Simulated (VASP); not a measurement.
Runs of VASP 6.6.1 on InGaTe3. The structure is that of space group R-3m (No. 166), or close to it. The cells are those of the table. The cell was generated, and may not be a known phase.

| task | cell | k mesh | cutoff (eV) | gap on the mesh (eV) | pressure (GPa) | relaxed volume (Å³/atom) |
| --- | --- | --- | --- | --- | --- | --- |
| single point | a = 6.065 Å, angles 69.3°, 5 atoms | 3 × 3 × 3 | 520 | none | -0.1 | - |
| single point | a = 6.225 Å, angles 65.2°, 5 atoms | 6 × 6 × 6 | 520 | none | 0.0 | - |
| relaxation of cell and atoms | relaxed from a = 6.065 Å, angles 69.3°, 5 atoms | 6 × 6 × 6 | 600 | none | 0.0 | 37.93 |
| single point | a = 5.931 Å, angles 67.8°, 5 atoms | 3 × 3 × 3 | 520 | none | 3.4 | - |
| relaxation of cell and atoms | relaxed from a = 5.931 Å, angles 67.8°, 5 atoms | 3 × 3 × 3 | 600 | none | 0.0 | (a) |

Alike in all rows: level PBE; potentials or basis VASP PAW PBE potentials, release 64 (In_d, Ga_d, Te); no spin polarisation; smearing gaussian 0.1 eV.

Q: Estimate the missing entries.

A: (a) 37.49.

Caveats: some runs use coarse meshes; spin-orbit coupling is left out, which moves the levels of the heavy elements.

A k mesh can miss the band edges, and the runs leave out spin-orbit coupling on Ga, In, Te.

A gap of «none» marks levels without a gap at the run's occupations.

Wall-clock times with 5 atoms in the input: PBE single point (3 runs), 23 s to 1.7 min each; PBE cell relaxation (2 runs), 1.9 to 9.2 min each. They ran on one MPI rank of Intel Xeon 6975P-C (Granite Rapids). Launch command: `mpirun -np 1 vasp_std > vasp.out`. Each time covers all that its run computed. The hosts were shared, so the times are rough.
